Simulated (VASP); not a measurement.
# TePt (P-6m2) in VASP: a series of runs

TePt is run at these levels: PBEsol-based screened hybrid with 25 % exact exchange, HF, r2SCAN0, r2SCANh, r2SCAN50; tasks: single point.

All numbers are computed with VASP 6.6.1; they aren't measurements. Logs are shortened: lines on timing, memory, paths and dates and some standing lists are left out, and cuts for length are marked.

## 1. The cell of the first run

It takes space group P-6m2 (No. 187, hexagonal). The conventional cell has a = 3.798 Å, b = 3.798 Å, c = 3.414 Å, α = 90.00°, β = 90.00°, γ = 120.00°. Within 3.8 Å of Pt (site symmetry -6m2) lie 6 Te at 2.78 Å and 8 Pt at 3.41 to 3.80 Å. Te (site symmetry -6m2) has 6 Pt at 2.78 Å and 8 Te at 3.41 to 3.80 Å within 3.8 Å.

## 2. Single point, PBEsol-based screened hybrid with 25 % exact exchange

POSCAR reads:

```
TePt
1.0
    3.7979896525      0.0000000028      0.0000000000
   -1.8989948286      3.2891555210      0.0000000000
    0.0000000000      0.0000000000      3.4142548646
Pt Te
1 1
Direct
    0.0000000000      0.0000000000      0.0000000000
    0.6666666667      0.3333333333      0.5000000000
```

INCAR.step1 reads:

```
SYSTEM = TePt
PREC     = Accurate       ! precision mode
ENCUT    = 400            ! plane-wave cutoff, eV
EDIFF    = 1E-5           ! SCF threshold, eV
ISMEAR   = -1             ! smearing method
SIGMA    = 0.05           ! smearing width, eV
LREAL    = .FALSE.        ! projectors in reciprocal space
LASPH    = .TRUE.         ! aspherical terms in the spheres
NELM     = 120            ! most SCF steps
ALGO     = Normal         ! electronic algorithm
ISIF     = 2              ! what is computed and relaxed
LWAVE    = .TRUE.         ! write WAVECAR
LCHARG   = .FALSE.        ! write CHGCAR
GGA      = PE             ! functional
NBANDS   = 15             ! bands
GGA_COMPAT= .FALSE.
```

INCAR.step2 reads:

```
SYSTEM = TePt
PREC     = Accurate       ! precision mode
ENCUT    = 400            ! plane-wave cutoff, eV
EDIFF    = 1E-6           ! SCF threshold, eV
ISMEAR   = -1             ! smearing method
SIGMA    = 0.05           ! smearing width, eV
LREAL    = .FALSE.        ! projectors in reciprocal space
LASPH    = .TRUE.         ! aspherical terms in the spheres
NELM     = 120            ! most SCF steps
ALGO     = Normal         ! electronic algorithm
ISIF     = 2              ! what is computed and relaxed
LWAVE    = .FALSE.        ! write WAVECAR
LCHARG   = .FALSE.        ! write CHGCAR
GGA      = PS             ! functional
LHFCALC  = .TRUE.         ! exact exchange
AEXX     = 0.25           ! exact-exchange fraction
HFSCREEN = 0.207          ! screening, 1/A
PRECFOCK = Normal       
ISTART   = 1            
NBANDS   = 15             ! bands
GGA_COMPAT= .FALSE.
```

KPOINTS reads:

```
Automatic mesh
0
G
  4 4 4
  0 0 0
```

Potentials or basis: VASP PAW PBE potentials, release 64 (Pt, Te).

Launch:

```console
cat potpaw_PBE.64/Pt/POTCAR potpaw_PBE.64/Te/POTCAR > POTCAR
cp INCAR.step1 INCAR
mpirun -np 1 vasp_std > vasp.out
cp INCAR.step2 INCAR
mpirun -np 1 vasp_std > vasp.out
```

OUTCAR:

```text
SYSTEM = TePt
   PREC = Accurate
   ENCUT = 400
   EDIFF = 1E-6
   ISMEAR = -1
   LREAL = .FALSE.
   LASPH = .TRUE.
   NELM = 120
   ISIF = 2
   GGA = PS
   LHFCALC = .TRUE.
   AEXX = 0.25
   HFSCREEN = 0.207
   PRECFOCK = Normal
   ISTART = 1

 ion  position               nearest neighbor table
   1  0.000  0.000  0.000-   2 2.78   2 2.78   2 2.78   2 2.78   2 2.78   2 2.78
   2  0.667  0.333  0.500-   1 2.78   1 2.78   1 2.78   1 2.78   1 2.78   1 2.78

  LATTYP: Found a hexagonal cell.
 ALAT       =     3.7979896525
 C/A-ratio  =     0.8989637090

  Lattice vectors:

 A1 = (   3.7979896525,   0.0000000028,   0.0000000000)
 A2 = (  -1.8989948286,   3.2891555210,   0.0000000000)
 A3 = (   0.0000000000,   0.0000000000,   3.4142548646)

Analysis of symmetry for initial positions (statically):
=====================================================================
 Subroutine PRICEL returns:
 Original cell was already a primitive cell.

 Routine SETGRP: Setting up the symmetry group for a
 hexagonal supercell.

 Subroutine GETGRP returns: Found 12 space group operations
 (whereof 12 operations were pure point group operations)
 out of a pool of 24 trial point group operations.

The static configuration has the point symmetry D_3h.

Analysis of symmetry for dynamics (positions and initial velocities):
=====================================================================
 Subroutine PRICEL returns:
 Original cell was already a primitive cell.

 Routine SETGRP: Setting up the symmetry group for a
 hexagonal supercell.

 Subroutine GETGRP returns: Found 12 space group operations
 (whereof 12 operations were pure point group operations)
 out of a pool of 24 trial point group operations.

The dynamic configuration has the point symmetry D_3h.

 Subroutine INISYM returns: Found 12 space group operations
 (whereof 12 operations are pure point group operations),
 and found     1 'primitive' translations

----------------------------------------------------------------------------------------

                                     Primitive cell

  volume of cell :      42.6515

  direct lattice vectors                    reciprocal lattice vectors
     3.797989653  0.000000003  0.000000000     0.263297189  0.152014703  0.000000000
    -1.898994829  3.289155521  0.000000000    -0.000000000  0.304029406  0.000000000
     0.000000000  0.000000000  3.414254865     0.000000000  0.000000000  0.292889676

  length of vectors
     3.797989653  3.797989652  3.414254865     0.304029406  0.304029406  0.292889676

  position of ions in fractional coordinates (direct lattice)
     0.000000000  0.000000000  0.000000000
     0.666666667  0.333333333  0.500000000

  ion indices of the primitive-cell ions
   primitive index   ion index
                 1           1
                 2           2

----------------------------------------------------------------------------------------

 KPOINTS: Automatic mesh

Automatic generation of k-mesh.
 Grid dimensions read from file:
 generate k-points for:    4    4    4

 Generating k-lattice:

  Cartesian coordinates                     Fractional coordinates (reciprocal lattice)
     0.065824297  0.038003676  0.000000000     0.250000000  0.000000000  0.000000000
    -0.000000000  0.076007352  0.000000000     0.000000000  0.250000000  0.000000000
     0.000000000  0.000000000  0.073222419     0.000000000  0.000000000  0.250000000

  Length of vectors
     0.076007352  0.076007352  0.073222419

  Shift w.r.t. Gamma in fractional coordinates (k-lattice)
     0.000000000  0.000000000  0.000000000

 Subroutine IBZKPT returns following result:
 ===========================================

 Found     12 irreducible k-points:

 Following reciprocal coordinates:
            Coordinates               Weight
  0.000000  0.000000  0.000000      1.000000
  0.250000  0.000000  0.000000      6.000000
  0.500000  0.000000  0.000000      3.000000
  0.250000  0.250000  0.000000      6.000000
  0.000000  0.000000  0.250000      2.000000
  0.250000  0.000000  0.250000     12.000000
  0.500000  0.000000  0.250000      6.000000
  0.250000  0.250000  0.250000     12.000000
  0.000000  0.000000  0.500000      1.000000
  0.250000  0.000000  0.500000      6.000000
  0.500000  0.000000  0.500000      3.000000
  0.250000  0.250000  0.500000      6.000000
   k-points           NKPTS =     12   k-points in BZ     NKDIM =     64   number of bands    NBANDS=     15
   number of dos      NEDOS =    301   number of ions     NIONS =      2
   total plane-waves  NPLWV =  18816
   dimension x,y,z NGX =    28 NGY =   28 NGZ =   24
   dimension x,y,z NGXF=    56 NGYF=   56 NGZF=   48
   ions per type =               1   1
   NGX,Y,Z   is equivalent  to a cutoff of  12.26, 12.26, 11.69 a.u.
   NGXF,Y,Z  is equivalent  to a cutoff of  24.51, 24.51, 23.37 a.u.
 SYSTEM =  TePt
   PREC   = accura    normal or accurate (medium, high low for compatibility)
   ISTART =      1    job   : 0-new  1-cont  2-samecut
   ICHARG =      0    charge: 1-file 2-atom 10-const
   ISPIN  =      1    spin polarized calculation?
   LNONCOLLINEAR =      F non collinear calculations
   LSORBIT =      F    spin-orbit coupling
   LASPH  =      T    aspherical Exc in radial PAW
   ENCUT  =  400.0 eV  29.40 Ry    5.42 a.u.   6.19  6.19  5.57*2*pi/ulx,y,z
   NELM   =    120;   NELMIN=  2; NELMDL=  0     # of ELM steps
   EDIFF  = 0.1E-05   stopping-criterion for ELM
   LREAL  =      F    real-space projection
   EDIFFG = 0.1E-04   stopping-criterion for IOM
   NSW    =      0    number of steps for IOM
   IBRION =     -1    ionic relax: 0-MD 1-quasi-New 2-CG
   NFREE  =      0    steps in history (QN), initial steepest desc. (CG)
   ISIF   =      2    stress and relaxation
   ISYM   =      3    0-nonsym 1-usesym 2-fastsym
   POTIM  = 0.5000    time-step for ionic-motion
   TEBEG  =    0.0;   TEEND  =   0.0 temperature during run
   PSTRESS=    0.0 pullay stress
   NELECT =      16.0000    total number of electrons
   NUPDOWN=      -1.0000    fix difference up-down
   EMIN   =  10.00;   EMAX   =-10.00  energy-range for DOS
   EFERMI =   0.00;   METHOD = LEGACY
   ISMEAR =    -1;   SIGMA  =   0.05  broadening in eV -4-tet -1-fermi 0-gaus
   EFERMI_NEDOS =   21; number of points for ismear=-14 and -15
   IALGO  =     38    algorithm
   IMIX   =      1    mixing-type and parameters
     AMIX     =   0.40;   BMIX     =  1.00
     AMIX_MAG =   1.60;   BMIX_MAG =  1.00
  volume/ion in A,a.u.               =      21.33       143.91
  Fermi-wavevector in a.u.,A,eV,Ry     =   1.180692  2.231185 18.966993  1.394035
  Thomas-Fermi vector in A             =   2.316980
   LORBIT       =      0    0 simple, 1 ext, 2 COOP (PROOUT), +10 PAW based schemes
   GGA     = PS    functional components
   LHFCALC =     T    Hartree Fock is set to
   PRECFOCK=normal    Normal, Fast or Accurate (Low or Medium for compatibility)
   ENCUT4O =  -1.0   cutoff for four orbital integrals eV
   NKREDX  =     1    reduce k-point grid by
   NKREDY  =     1    reduce k-point grid by
   NKREDZ  =     1    reduce k-point grid by
   AEXX    =    0.2500 exact exchange contribution
   HFSCREEN=    0.2070 screening length (either q_TF or 0.3 A-1)
   HFSCREENC=   0.2070 screening length for correlation (either q_TF or 0.3 A-1)
   ENCUTFOCK=  -1.0 apply spherical cutoff to Coloumb kernel
   IVDW    =     0    specifies the selected vdW correction
   LEPSILON=     F    determine dielectric tensor
   LRPA    =     F    only Hartree local field effects (RPA)
 non-spin polarized calculation
  energy-cutoff  :      400.00
  volume of cell :       42.65
 maximum number of plane-waves:       788
 NGX is ok and might be reduce to    28

 number of electron      16.0000000 magnetization

 Free energy of the ion-electron system (eV)
  ---------------------------------------------------
  ext. energy  EPLUGINS =         0.00000000
  ---------------------------------------------------
  free energy    TOTEN  =       -11.78252918 eV

  energy without entropy =      -11.77663658  energy(sigma->0) =      -11.77958288

 E-fermi :   9.2541     XC(G=0):  -9.3685

 val. band max:        8.8023360068   @ k =   0.5000   0.0000   0.5000
 cond. band min:       9.3821098240   @ k =   0.2500   0.2500   0.2500
 fundamental gap:      0.5797738172
 Fermi energy:         9.2541360283

 k-point     1 :       0.0000    0.0000    0.0000
  band No.  band energies     occupation
      1      -6.4454      2.00000
      2       3.8468      2.00000
      3       3.8468      2.00000
      4       3.9497      2.00000
      5       5.9603      2.00000
      6       5.9603      2.00000
      7       8.3121      2.00000
      8      10.5075      0.00000
      9      10.5075      0.00000
     10      11.2222      0.00000
     11      15.8063      0.00000
     12      16.1380      0.00000
     13      16.1380      0.00000
     14      20.7125      0.00000
     15      23.8748      0.00000

 k-point     2 :       0.2500    0.0000    0.0000
  band No.  band energies     occupation
      1      -5.7381      2.00000
      2       2.4155      2.00000
      3       4.3141      2.00000
      4       4.3776      2.00000
      5       4.9353      2.00000
      6       5.9043      2.00000
      7       7.3563      2.00000
      8       8.7720      1.99987
      9      10.2923      0.00000
     10      12.9399      0.00000
     11      16.1546      0.00000
     12      17.5902      0.00000
     13      18.8898      0.00000
     14      20.4027      0.00000
     15      23.2377      0.00000
[... 149 lines left out ...]
      3       2.9858      2.00000
      4       3.2607      2.00000
      5       6.1558      2.00000
      6       6.2919      2.00000
      7       6.6357      2.00000
      8       8.2387      2.00000
      9       8.8023      1.99976
     10      12.1812      0.00000
     11      14.3060      0.00000
     12      15.0573      0.00000
     13      18.3055      0.00000
     14      24.0628      0.00000
     15      24.3349      0.00000

 k-point    12 :       0.2500    0.2500    0.5000
  band No.  band energies     occupation
      1      -3.6021      2.00000
      2       1.8517      2.00000
      3       2.3473      2.00000
      4       4.2809      2.00000
      5       5.2742      2.00000
      6       6.4016      2.00000
      7       7.2741      2.00000
      8       7.7017      2.00000
      9       9.9829      0.00000
     10      11.2586      0.00000
     11      12.4836      0.00000
     12      17.0471      0.00000
     13      20.0288      0.00000
     14      22.2370      0.00000
     15      23.5770      0.00000

------------------------ aborting loop because EDIFF is reached ----------------------------------------

  FORCE on cell =-STRESS in cart. coord.  units (eV):
  Direction    XX          YY          ZZ          XY          YZ          ZX
  --------------------------------------------------------------------------------------
  -------------------------------------------------------------------------------------
  Total       -0.1549366     -0.1549366     -0.1956580     -0.0000000     -0.0000000      0.0000000
  in kB       -5.8200990     -5.8200990     -7.3497738     -0.0000000     -0.0000000      0.0000000
  external PRESSURE =      -6.3299906 kB  Pullay stress =       0.0000000 kB

 VOLUME and BASIS-vectors are now :
 -----------------------------------------------------------------------------
  energy-cutoff  :      400.00
  volume of cell :       42.65
      direct lattice vectors                 reciprocal lattice vectors
     3.797989653  0.000000003  0.000000000     0.263297189  0.152014703  0.000000000
    -1.898994829  3.289155521  0.000000000    -0.000000000  0.304029406  0.000000000
     0.000000000  0.000000000  3.414254865     0.000000000  0.000000000  0.292889676

 POSITION                                       TOTAL-FORCE (eV/Angst)
 -----------------------------------------------------------------------------------
      0.00000      0.00000      0.00000        -0.000000     -0.000000      0.000000
      1.89899      1.09639      1.70713         0.000000      0.000000      0.000000
 -----------------------------------------------------------------------------------
    total drift:                               -0.000019      0.000026     -0.000000

  FREE ENERGIE OF THE ION-ELECTRON SYSTEM (eV)
  ---------------------------------------------------
  free  energy   TOTEN  =       -11.7825291828 eV

  energy  without entropy=      -11.7766365831  energy(sigma->0) =      -11.77958288
```

It took 4.2 min on 1 thread of Intel Xeon Platinum 8375C at 2.90GHz (Ice Lake), shared host; peak memory 0.26 GiB.

Results:

```
Free energy            : -11.7825 eV
Pressure               : -0.6 GPa
Band gap on the k mesh : zero (bands 8 and 9 overlap by 2.10 eV)
```

Caveat: the k points lie up to 0.48 Å⁻¹ apart, too coarse for converged energies and pressures of a metal; the PAW data sets were made with another functional, which shifts forces and pressure a little; spin-orbit coupling is left out, which moves the levels of the heavy elements.

## 3. Single point, HF

This run uses another cell than the first one, of 23.63 Å³/atom.

POSCAR reads:

```
TePt
1.0
    3.9925425993      0.0000000029      0.0000000000
   -1.9962713022      3.4576433152      0.0000000000
    0.0000000000      0.0000000000      3.4237492199
Pt Te
1 1
Direct
    0.0000000000      0.0000000000      0.0000000000
    0.6666666667      0.3333333333      0.5000000000
```

INCAR.step1 reads:

```
SYSTEM = TePt
  ALGO = Normal
  EDIFF = 1E-5
  ENCUT = 400
  GGA = PE
  GGA_COMPAT = .False.
  ISIF = 2
  ISMEAR = -1
  LASPH = .True.
  LREAL = .False.
  LWAVE = .True.
  NBANDS = 15
  NELM = 120
  PREC = Accurate
  SIGMA = 0.05
```

INCAR.step2 reads:

```
SYSTEM = TePt
  AEXX = 1.0
  AGGAC = 0.0
  ALDAC = 0.0
  ALGO = Normal
  EDIFF = 1E-6
  ENCUT = 400
  GGA = PE
  GGA_COMPAT = .False.
  ISIF = 2
  ISMEAR = -1
  ISTART = 1
  LASPH = .True.
  LCHARG = .True.
  LELF = .True.
  LHFCALC = .True.
  LREAL = .False.
  LVHAR = .True.
  LWAVE = .False.
  NBANDS = 15
  NELM = 120
  PREC = Accurate
  PRECFOCK = Normal
  SIGMA = 0.05
```

KPOINTS reads:

```
k-points
0
Gamma
  4 4 4
  0 0 0
```

Potentials or basis: VASP PAW PBE potentials, release 64 (Pt, Te).

Launch:

```console
cat potpaw_PBE.64/Pt/POTCAR potpaw_PBE.64/Te/POTCAR > POTCAR
cp INCAR.step1 INCAR
mpirun -np 1 vasp_std > vasp.out
cp INCAR.step2 INCAR
mpirun -np 1 vasp_std > vasp.out
```

Run time: 8.8 min. Hardware: 1 thread of Intel Xeon Platinum 8375C at 2.90GHz (Ice Lake), shared host; peak memory 0.17 GiB.

The run converged. Its results:

```yaml
Free_energy: -19.4984 eV
Pressure: -7.5 GPa
Band_gap_on_the_k_mesh: zero (bands 8 and 9 overlap by 3.24 eV)
```

Stress tensor (GPa, compression positive):
```
-8.08  0.00  0.00
 0.00 -8.08  0.00
 0.00  0.00 -6.44
```

Levels at points of the mesh, in eV from the Fermi level:
```csv
k point,band 4,band 5,band 6,band 7,band 8,band 9,band 10,band 11,band 12,band 13
"(0.00, 0.00, 0.00)",-9.95,-6.66,-6.66,-2.18,1.32,1.32,2.20,9.40,9.40,9.65
"(0.50, 0.00, 0.00)",-8.41,-8.36,-7.43,-6.75,-5.22,4.49,4.53,9.73,13.31,13.56
"(0.00, 0.00, 0.50)",-9.03,-8.52,-8.52,-6.69,2.58,2.58,5.47,9.46,12.86,12.86
"(0.50, 0.00, 0.50)",-9.86,-7.63,-7.56,-6.31,-4.31,-0.66,4.35,7.77,8.57,11.86
```

Caveat: the k points lie up to 0.46 Å⁻¹ apart, too coarse for converged energies and pressures of a metal; the PAW data sets were made with another functional, which shifts forces and pressure a little; spin-orbit coupling is left out, which moves the levels of the heavy elements.

## 4. Single point, HF

This run uses another cell than the first one, of 26.14 Å³/atom.

POSCAR reads:

```
TePt
1.0
    3.9548758500      0.0000000000      0.0000000000
   -1.9774379300      3.4250229600      0.0000000000
    0.0000000000      0.0000000000      3.8597628900
Pt Te
1 1
Direct
    0.0000000000      0.0000000000      0.0000000000
    0.6666666667      0.3333333333      0.5000000000
```

INCAR.step1 reads:

```
SYSTEM = TePt
ALGO     = Normal         ! electronic algorithm
EDIFF    = 1E-5           ! SCF threshold, eV
ENCUT    = 400            ! plane-wave cutoff, eV
GGA      = PE             ! functional
GGA_COMPAT= .FALSE.      
ISIF     = 2              ! what is computed and relaxed
ISMEAR   = -1             ! smearing method
LASPH    = .TRUE.         ! aspherical terms in the spheres
LCHARG   = .FALSE.        ! write CHGCAR
LREAL    = .FALSE.        ! projectors in reciprocal space
LWAVE    = .TRUE.         ! write WAVECAR
NBANDS   = 15             ! bands
NELM     = 120            ! most SCF steps
PREC     = Accurate       ! precision mode
SIGMA    = 0.05           ! smearing width, eV
```

INCAR.step2 reads:

```
SYSTEM = TePt
AEXX     = 1.0            ! exact-exchange fraction
AGGAC    = 0.0          
ALDAC    = 0.0          
ALGO     = Normal         ! electronic algorithm
EDIFF    = 1E-6           ! SCF threshold, eV
ENCUT    = 400            ! plane-wave cutoff, eV
GGA      = PE             ! functional
GGA_COMPAT= .FALSE.      
ISIF     = 2              ! what is computed and relaxed
ISMEAR   = -1             ! smearing method
ISTART   = 1            
LASPH    = .TRUE.         ! aspherical terms in the spheres
LCHARG   = .FALSE.        ! write CHGCAR
LHFCALC  = .TRUE.         ! exact exchange
LREAL    = .FALSE.        ! projectors in reciprocal space
LWAVE    = .FALSE.        ! write WAVECAR
NBANDS   = 15             ! bands
NELM     = 120            ! most SCF steps
PREC     = Accurate       ! precision mode
PRECFOCK = Normal       
SIGMA    = 0.05           ! smearing width, eV
```

KPOINTS reads:

```
k-points
0
G
  4 4 4
  0 0 0
```

Launch:

```console
cat potpaw_PBE.64/Pt/POTCAR potpaw_PBE.64/Te/POTCAR > POTCAR
cp INCAR.step1 INCAR
mpirun -np 1 vasp_std > vasp.out
cp INCAR.step2 INCAR
mpirun -np 1 vasp_std > vasp.out
```

It took 10 min on 1 thread of Intel Xeon Platinum 8375C at 2.90GHz (Ice Lake), shared host; peak memory 0.17 GiB.

It converged, with:

- Free energy: -19.0358 eV
- Pressure: -14.6 GPa
- Band gap on the k mesh: zero (bands 8 and 9 overlap by 3.23 eV)

Stress tensor (GPa, compression positive):
```
-11.81   0.00   0.00
  0.00 -11.81   0.00
  0.00   0.00 -20.22
```

Levels at points of the mesh, in eV from the Fermi level:
| k point | band 5 | band 6 | band 7 | band 8 | band 9 | band 10 | band 11 | band 12 |
| --- | --- | --- | --- | --- | --- | --- | --- | --- |
| (0.00, 0.00, 0.00) | -6.20 | -6.20 | -4.10 | 1.43 | 1.43 | 1.89 | 9.34 | 10.11 |
| (0.50, 0.00, 0.00) | -7.49 | -6.75 | -6.33 | -4.40 | 3.15 | 4.35 | 9.00 | 11.15 |
| (0.00, 0.00, 0.50) | -7.85 | -7.85 | -7.41 | 2.50 | 2.50 | 5.68 | 9.77 | 13.32 |
| (0.50, 0.00, 0.50) | -7.56 | -7.16 | -5.81 | -4.25 | -0.73 | 3.64 | 7.62 | 9.17 |

Caveat: the k points lie up to 0.46 Å⁻¹ apart, too coarse for converged energies and pressures of a metal; the PAW data sets were made with another functional, which shifts forces and pressure a little; spin-orbit coupling is left out, which moves the levels of the heavy elements.

(Continued in part 2 of 2.)

The gap in the log of VASP goes by the Fermi energy; the results here count the filled bands.